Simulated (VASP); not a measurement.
A run of VASP 6.6.1:

The input INCAR:

```
  PREC = Accurate
  ENCUT = 520
  EDIFF = 1E-6
  ISMEAR = -1
  SIGMA = 0.1
  LREAL = F
  LASPH = T
  NELM = 150
  ALGO = Normal
  ISIF = 2
  LWAVE = F
  LCHARG = F
  ISPIN = 2
  MAGMOM = 0.08 1.08 1.08 1.08
  LORBIT = 11
  NUPDOWN = 3.2
  LMAXMIX = 4
  GGA = PS
  NBANDS = 33
```

Contents of KPOINTS:

```
regular mesh
0
Gamma
  6 6 6
```

File POSCAR:

```
ZnNi3
1.0
    3.5314670000      0.0000000000      0.0000000000
    0.0000000000      3.5314670000      0.0000000000
    0.0000000000      0.0000000000      3.5314670000
Zn Ni
1 3
Direct
    0.0000000000      0.0000000000      0.0000000000
    0.0000000000      0.5000000000      0.5000000000
    0.5000000000      0.0000000000      0.5000000000
    0.5000000000      0.5000000000      0.0000000000
```

Potentials or basis: VASP PAW PBE potentials, release 64 (Zn, Ni).

The run is started by

```bash
$ cat potpaw_PBE.64/Zn/POTCAR potpaw_PBE.64/Ni/POTCAR > POTCAR
$ mpirun -np 1 vasp_std > vasp.out
```

Hardware: 1 thread of Intel(R) Xeon(R) 6975P-C (Granite Rapids), with other jobs on the host.

Problem. Estimate the wall time of this run.

Solution. It took 25 s on 1 thread of Intel(R) Xeon(R) 6975P-C (Granite Rapids), on a shared host, peak memory 0.19 GiB. Counts: scf iterations 13, k points 20.
